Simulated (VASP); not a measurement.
Set up this calculation in VASP 6.6.1, as the native input.

- Task: single point
- Functional: LDA
- Potentials or basis: VASP PAW LDA potentials, release 64 (H)
- Cutoff: 500 eV
- k mesh: 8 × 8 × 4
- Occupations: gaussian, width 0.02 eV
- Spin: no spin polarisation
- Dipole correction: no
- Further INCAR settings: ALGO = Normal; EDIFF = 1e-06; NBANDS = 10

The structure of H lies in POSCAR:

```
H
1.0
    1.6386241835     -2.6634506580      0.0000000000
    1.6386241835      2.6634506580      0.0000000000
    0.0000000000      0.0000000000      6.2062451404
H
4
Direct
    0.5579016482      0.4420983518      0.9608580558
    0.4420983518      0.5579016482      0.0391419442
    0.4420983518      0.5579016482      0.4608580558
    0.5579016482      0.4420983518      0.5391419442
```

This cell differs from its parent crystal: strained.

One way to write it, as run:

INCAR

```
PREC = Accurate
ENCUT = 500
EDIFF = 1E-6
ISMEAR = 0
SIGMA = 0.02
LREAL = False
LASPH = True
NELM = 120
ALGO = Normal
ISIF = 2
LWAVE = False
LCHARG = False
NBANDS = 10
GGA_COMPAT = False
```

KPOINTS

```
Automatic mesh
0
Gamma
  8 8 4
```

Potentials or basis: VASP PAW LDA potentials, release 64 (H).

Run with:

```console
$ cat potpaw_LDA.64/H/POTCAR > POTCAR
$ mpirun -np 1 vasp_std > vasp.out
```

It gave:

* Pressure: -1.4 GPa
* Largest force: 0.460 eV/Å
* Band gap on the k mesh: 7.42 eV (least direct gap 7.66 eV)

Caveat: the cell differs from its parent crystal (strained).

Wall time 27 s on 1 thread of Intel Xeon 8481C (shared host), peak memory 0.15 GiB.
